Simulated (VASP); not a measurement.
The system is Tb2GeO.

```xyz
4
Lattice="1.8575 1.0724 6.1872 -1.8575 1.0724 6.1872 0.0000 -2.1448 6.1872" Properties=species:S:1:pos:R:3 pbc="T T T"
Tb    0.0000    0.0000   13.7443
Tb    0.0000    0.0000    4.8174
Ge    0.0000    0.0000    9.2808
O     0.0000    0.0000    0.0000
```

The cell was built from a structure type or drawn by symmetry, and may not be a known phase.

```yaml
Program: VASP 6.6.1
Task: relaxation of cell and atoms
Functional: PBE
Potentials_or_basis: VASP PAW PBE potentials, release 64 (Tb_3, Ge_d, O), 4f in core
Cutoff: 600 eV
k_mesh: 4 × 4 × 4
Occupations: gaussian, width 0.15 eV
Spin: no spin polarisation
```

At the start: pressure 6.8 GPa; volume 18.49 Å³/atom.

Task: Where does the relaxation end?

Result: Over 20 steps the energy falls by 82.8 meV/atom and the volume is 19.24 Å³/atom (+4.1 %); space group R-3m (No. 166, to 0.1 Å) before and after.

The path:
| step | energy change (eV) | largest force (eV/Å) | pressure (GPa) | volume (Å³) |
| --- | --- | --- | --- | --- |
| 1 | 0.0000 | 1.1722 | 6.84 | 73.95 |
| 2 | -0.0922 | 0.0289 | -4.82 | 82.72 |
| 3 | -0.1483 | 0.3991 | -1.04 | 79.17 |
| 4 | -0.1673 | 0.1612 | -0.40 | 78.39 |
| 5 | -0.1737 | 0.0662 | 0.29 | 77.70 |
| 6 | -0.1749 | 0.0827 | 1.80 | 76.32 |
| 7 | -0.1879 | 0.0858 | 1.11 | 76.72 |
| 8 | -0.2427 | 0.0316 | -0.62 | 77.88 |
| 9 | -0.2437 | 0.8068 | -2.96 | 80.01 |
| 10 | -0.2799 | 0.1312 | -1.73 | 78.71 |
| 11 | -0.2749 | 0.5738 | -2.58 | 79.55 |
| 12 | -0.2860 | 0.3034 | -2.11 | 79.05 |
| 13 | -0.2923 | 0.4610 | -1.98 | 78.94 |
| 14 | -0.2923 | 0.4672 | -1.98 | 78.93 |
| 15 | -0.3014 | 0.4319 | -1.55 | 78.48 |
| 16 | -0.3185 | 0.3258 | 0.00 | 77.13 |
| 17 | -0.3044 | 0.1093 | 3.46 | 74.47 |
| 18 | -0.3212 | 0.2666 | 0.94 | 76.37 |
| 19 | -0.3260 | 0.1863 | 0.65 | 76.52 |
| 20 | -0.3314 | 0.0481 | -0.17 | 76.97 |

Final structure:
```
Tb Ge O
1.0
     1.77668    1.02577    7.03948
    -1.77668    1.02577    7.03948
     0.00000   -2.05153    7.03948
Tb Ge O
2 1 1
Direct
  0.73104 0.73104 0.73104
  0.26896 0.26896 0.26896
  0.50000 0.50000 0.50000
  0.00000 0.00000 0.00000
```

Caveat: the k points lie up to 0.52 Å⁻¹ apart in the final cell, too coarse for converged energies and pressures of a metal; the run has no spin polarisation; the relaxation stopped at a loose force limit of 0.08 eV/Å, so its end isn't a converged minimum.

Run time: the PBE cell relaxation behind this (4 atoms in its input) took 17 min (wall time) on one MPI rank of Intel Xeon 6975P-C (Granite Rapids). Command: `mpirun -np 1 vasp_std > vasp.out`. The host was shared, so the time is rough.
